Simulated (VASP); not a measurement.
NbGa, 2 atoms in the cell. It takes space group Fm-3m (No. 225, cubic). The conventional cell has a = 4.934 Å, b = 4.934 Å, c = 4.934 Å, α = 90.00°, β = 90.00°, γ = 90.00°. Within 3.3 Å of Nb (site symmetry m-3m) lie 6 Ga at 2.47 Å. Within 3.3 Å of Ga (site symmetry m-3m) lie 6 Nb at 2.47 Å. 

| Item | Value |
| --- | --- |
| Program | VASP 6.6.1 |
| Task | single point |
| Functional | PBE |
| Potentials or basis | VASP PAW PBE potentials, release 64 (Nb_sv, Ga_d) |
| Cutoff | 500 eV |
| k mesh | 12 × 12 × 12 |
| Occupations | fermi-dirac, width 0.139 eV |
| Spin | no spin polarisation |
| Dipole correction | no |
| Further INCAR settings | ALGO = Normal; EDIFF = 1e-06; NBANDS = 20 |

Potentials or basis: VASP PAW PBE potentials, release 64 (Nb_sv, Ga_d).

Command:

```console
$ cat potpaw_PBE.64/Nb_sv/POTCAR potpaw_PBE.64/Ga_d/POTCAR > POTCAR
$ mpirun -np 1 vasp_std > vasp.out
```

Hardware: 1 thread of Intel Xeon 8481C, on a shared host.

Question: Estimate the wall time of this run.

Answer: Wall time 44 s on 1 thread of Intel Xeon 8481C (shared host), peak memory 0.18 GiB. Counts: scf iterations 12, k points 72.
